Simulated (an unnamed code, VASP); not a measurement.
Two plane-wave programs on MgO

INCAR

```
SYSTEM = MgO
PREC     = Accurate       ! precision mode
ENCUT    = 600            ! plane-wave cutoff, eV
EDIFF    = 1E-7           ! SCF threshold, eV
ISMEAR   = 0              ! smearing method
SIGMA    = 0.02           ! smearing width, eV
LREAL    = .False.        ! projectors in reciprocal space
LASPH    = .True.         ! aspherical terms in the spheres
NELM     = 120            ! most SCF steps
ALGO     = Normal         ! electronic algorithm
ISIF     = 3              ! what is computed and relaxed
LWAVE    = .False.        ! write WAVECAR
LCHARG   = .False.        ! write CHGCAR
GGA      = CA             ! functional
IBRION   = 2              ! ionic algorithm
NSW      = 100            ! ionic steps
EDIFFG   = -0.005         ! ionic threshold
GGA_COMPAT= .False.      
NELMIN   = 4
```

Contents of KPOINTS:

```
regular mesh
0
Gamma
  9 9 6
  0 0 0
```

File POSCAR:

```
MgO
1.0
    3.4863778627      0.0000000000      0.0000000000
   -1.7431889314      3.0192917963      0.0000000000
    0.0000000000      0.0000000000      4.1780412200
Mg O
2 2
Direct
    0.6666666700      0.3333333300      0.7500000000
    0.3333333300      0.6666666700      0.2500000000
    0.6666666700      0.3333333300      0.2500000000
    0.3333333300      0.6666666700      0.7500000000
```

Input for the unnamed code:

```yaml
crystal:
  lattice:
    - [3.4863778627, 0.0, 0.0]
    - [-1.7431889314, 3.0192917963, 0.0]
    - [0.0, 0.0, 4.17804122]
  atoms:
    - { symbol: Mg, position: [0.66666667, 0.33333333, 0.75] }
    - { symbol: Mg, position: [0.33333333, 0.66666667, 0.25] }
    - { symbol: O, position: [0.66666667, 0.33333333, 0.25] }
    - { symbol: O, position: [0.33333333, 0.66666667, 0.75] }
basis:
  ecutwfc: 520.0
kpoints:
  mp_grid: { grid: [9, 9, 6] }
hamiltonian:
  xc: lda
  pseudopotentials: { kind: paw, paw: { folder: soft_1 } }
scf:
  occupations: { method: gaussian, width: 0.02 }
output:
  forces: true
  stress: true
  eigenvalues: true
relax:
  adjacent_minimum: "off"
  f_tol: 0.005
  max_steps: 80
  cell: { stress_tol: 0.05 }
```

Alike in both runs: task relaxation of cell and atoms; functional LDA; k mesh 9 × 9 × 6; occupations gaussian, width 0.02 eV; no spin polarisation.

|  | VASP | unnamed code |
| --- | --- | --- |
| version | VASP 6.6.1 | unnamed code |
| potentials or method | VASP PAW LDA potentials, release 64 (Mg, O), cutoff 600 eV | scalar-relativistic, plane waves, PAW |
| valence electrons in the cell | 16 | 32 |

The unnamed code gave:

```
gap on the k mesh at the Fermi level, each at its own relaxed structure (eV) : 3.49
relaxed volume (Å³/atom)                                                     : 10.68
relaxed cell length with the largest relative difference (Å)                 : 3.452
```

What did VASP give for the same quantities?

gap on the k mesh at the Fermi level, each at its own relaxed structure (eV): 3.56; relaxed volume (Å³/atom): 10.52; relaxed cell length with the largest relative difference (Å): 3.433.

LDA's correlation is that of Perdew and Zunger in VASP and of Perdew and Wang (1992) in the unnamed code. VASP's potentials hold 16 valence electrons a cell and the unnamed code's 32, so a difference there can come from the potentials and not from the codes.

Cost of the runs:

|  | unnamed code | VASP |
| --- | --- | --- |
| wall time | 14 s | not given |
| run on | 2 threads | 1 core |
| processor | Intel Xeon at 2.5 GHz (Skylake/Cascade Lake) | Intel Xeon Platinum 8375C (Ice Lake) |
| launch command | `dft run input.yaml --threads 2 --pin off --max-ram 4096MiB --backend cpu --events-out ev --progress --plain --runs-dir out` | `mpirun -np 1 vasp_std > vasp.out` |

Each time is that of a single run on a shared host, so it is rough. The unnamed code's time covers its whole relaxation, of 5 steps. The unnamed code was a development build.
